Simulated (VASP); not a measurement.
Here is a VASP 6.6.1 calculation.

File INCAR:

```
SYSTEM = AlRu
ALGO     = Normal         ! electronic algorithm
DIPOL    = 0.5 0.5 0.323
EDIFF    = 1E-6           ! SCF threshold, eV
ENCUT    = 400            ! plane-wave cutoff, eV
GGA      = PE             ! functional
GGA_COMPAT= .False.      
IDIPOL   = 3            
ISIF     = 2              ! what is computed and relaxed
ISMEAR   = 1              ! smearing method
LASPH    = .True.         ! aspherical terms in the spheres
LCHARG   = .False.        ! write CHGCAR
LDIPOL   = .True.       
LREAL    = .False.        ! projectors in reciprocal space
LWAVE    = .False.        ! write WAVECAR
NBANDS   = 44             ! bands
NELM     = 120            ! most SCF steps
NELMDL   = -8           
PREC     = Accurate       ! precision mode
SIGMA    = 0.1            ! smearing width, eV
```

The input KPOINTS:

```
k-points
0
Gamma
  12 8 1
  0 0 0
```

Contents of POSCAR:

```
AlRu
1.0
    3.0039950781      0.0000000000      0.0000000000
    0.0000000000      4.2482906008      0.0000000000
    0.0000000000      0.0000000000     28.4624323354
Ru Al
4 4
Direct
    0.0000000000      0.0000000000      0.2108041902
    0.0000000000      0.5000000000      0.2862889290
    0.0000000000      0.0000000000      0.3581092939
    0.0000000000      0.5000000000      0.4433240496
    0.5000000000      0.5000000000      0.2108041902
    0.5000000000      0.0000000000      0.2837955938
    0.5000000000      0.5000000000      0.3612650272
    0.5000000000      0.0000000000      0.4272549125
```

Potentials or basis: VASP PAW PBE potentials, release 64 (Ru_pv, Al).

Command:

```sh
$ cat potpaw_PBE.64/Ru_pv/POTCAR potpaw_PBE.64/Al/POTCAR > POTCAR
$ mpirun -np 1 vasp_std > vasp.out
```

Q: What does it give for the band gap on the k mesh?

A: Zero (bands 34 and 35 overlap by 1.43 eV).

Q: What does it give for the largest force?

A: 1.727 eV/Å.

Forces in eV/Å, atoms in the order of the input:
```
Ru   0.000  0.000 -0.183
Ru   0.000  0.000  0.049
Ru   0.000  0.000  0.015
Ru   0.000  0.000 -1.727
Al   0.000  0.000  0.193
Al   0.000  0.000  0.045
Al   0.000  0.000  0.320
Al   0.000  0.000  1.287
```

The PBE single point behind this (8 atoms in its input) took 14 min (wall time) on one MPI rank of virtual AMD Turin. The host was shared with other jobs, which can slow a run.
